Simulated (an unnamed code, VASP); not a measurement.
TiTe2: VASP beside the unnamed code

INCAR

```
ALGO = Normal
DIPOL = 0.5 0.5 0.403
EDIFF = 1E-6
ENCUT = 520
GGA = PE
IDIPOL = 3
ISIF = 2
ISMEAR = 0
IVDW = 12
LASPH = True
LCHARG = True
LDIPOL = True
LELF = True
LREAL = False
LVACPOTAV = True
LVHAR = True
LWAVE = False
NBANDS = 33
NELM = 100
PREC = Accurate
SIGMA = 0.1
```

The input KPOINTS:

```
k-points
0
Gamma
  9 9 1
```

POSCAR

```
TiTe2
1.0
    3.6786896756      0.0000000000      0.0000000000
   -1.8393448378      3.1858387117      0.0000000000
    0.0000000000      0.0000000000     24.5502267604
Te Ti
4 2
Direct
    0.3333333333      0.6666666667      0.1832976959
    0.6666666667      0.3333333333      0.3268855094
    0.6666666667      0.6666666667      0.4788189329
    1.0000000000      0.3333333333      0.6224067464
    0.0000000000      0.0000000000      0.2550916027
    0.3333333333      0.0000000000      0.5506128396
```

Input for the unnamed code:

```yaml
crystal:
  lattice:
    - [3.6786896756, 0.0, 0.0]
    - [-1.8393448378, 3.1858387117, 0.0]
    - [0.0, 0.0, 24.5502267604]
  atoms:
    - { symbol: Te, position: [0.3333333333, 0.6666666667, 0.1832976959] }
    - { symbol: Ti, position: [0.0, 0.0, 0.2550916027] }
    - { symbol: Te, position: [0.6666666667, 0.3333333333, 0.3268855094] }
    - { symbol: Te, position: [0.6666666667, 0.6666666667, 0.4788189329] }
    - { symbol: Ti, position: [0.3333333333, 0.0, 0.5506128396] }
    - { symbol: Te, position: [1.0, 0.3333333333, 0.6224067464] }
basis:
  ecutwfc: 420
kpoints:
  mp_grid: { grid: [9, 9, 1] }
hamiltonian:
  xc: pbe
  dispersion: d3bj
scf:
  occupations: { method: gaussian, width: 0.1 }
output:
  forces: true
  eigenvalues: true
efield:
  axis: 3
  dipole_correction: true
  ramp_width: 0.04
```

Alike in both runs: task single point; functional PBE; dispersion D3(BJ); k mesh 9 × 9 × 1; occupations gaussian, width 0.1 eV; no spin polarisation.

```csv
,VASP,unnamed code
version,VASP 6.6.1,unnamed code
potentials or method,"VASP PAW PBE potentials, release 64 (Te, Ti_sv)","scalar-relativistic, plane waves, PAW"
plane-wave cutoff (eV),520,420
valence electrons in the cell,48,88
```

|  | VASP | unnamed code | unnamed code less VASP |
| --- | --- | --- | --- |
| gap on the k mesh at the Fermi level (eV) | none | none | - |
| rms of the force components (eV/Å) | 0.038 | 0.036 | -0.0018 |
| work function, face that differs most (eV) | 4.85 | 4.85 | -0.005 |

A gap of «none» marks a metal or a gap that the smearing closes. VASP's potentials hold 48 valence electrons a cell and the unnamed code's 88, so a difference there can come from the potentials and not from the codes.

Spin-orbit coupling is off throughout.

Cost of the runs:

- unnamed code: 53 s of wall time on 1 thread of an Arm Neoverse V1, started by `dft run input.yaml --threads 1 --pin off --max-ram 3072MiB --backend cpu --events-out ev --progress --plain --runs-dir out`.

Each run was timed once on a shared host, so it is rough. A time includes anything else that the run computed. The unnamed code was a development build. These times show the scale of the cost.
